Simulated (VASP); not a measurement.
Here is a VASP 6.6.1 calculation.

INCAR

```
PREC = Accurate
ENCUT = 500
EDIFF = 1E-6
ISMEAR = -1
SIGMA = 0.08
LREAL = False
LASPH = True
NELM = 120
ALGO = Normal
ISIF = 2
LWAVE = False
LCHARG = False
GGA = PS
NBANDS = 16
GGA_COMPAT = False
```

Contents of KPOINTS:

```
regular mesh
0
Gamma
  14 14 14
```

Contents of POSCAR:

```
AlRu
1.0
    2.9769014272      0.0000000000      0.0000000000
    0.0000000000      2.9769014272      0.0000000000
    0.0000000000      0.0000000000      2.9769014272
Al Ru
1 1
Direct
    0.0000000000      0.0000000000      0.0000000000
    0.5000000000      0.5000000000      0.5000000000
```

Potentials or basis: VASP PAW PBE potentials, release 64 (Al, Ru_pv).

Command:

```console
$ cat potpaw_PBE.64/Al/POTCAR potpaw_PBE.64/Ru_pv/POTCAR > POTCAR
$ mpirun -np 1 vasp_std > vasp.out
```

Task: Predict the pressure.

Result: 0.1 GPa.

Task: What does it give for the band gap on the k mesh?

Result: Zero (an odd number of electrons rules out a gap without spin polarisation).

Caveat: the PAW data sets were made with another functional, which shifts forces and pressure a little.

Timing: the PBEsol single point behind this (2 atoms in its input) took 72 s of wall time on one MPI rank of Intel Xeon 8481C. The host was shared, so the time is rough.
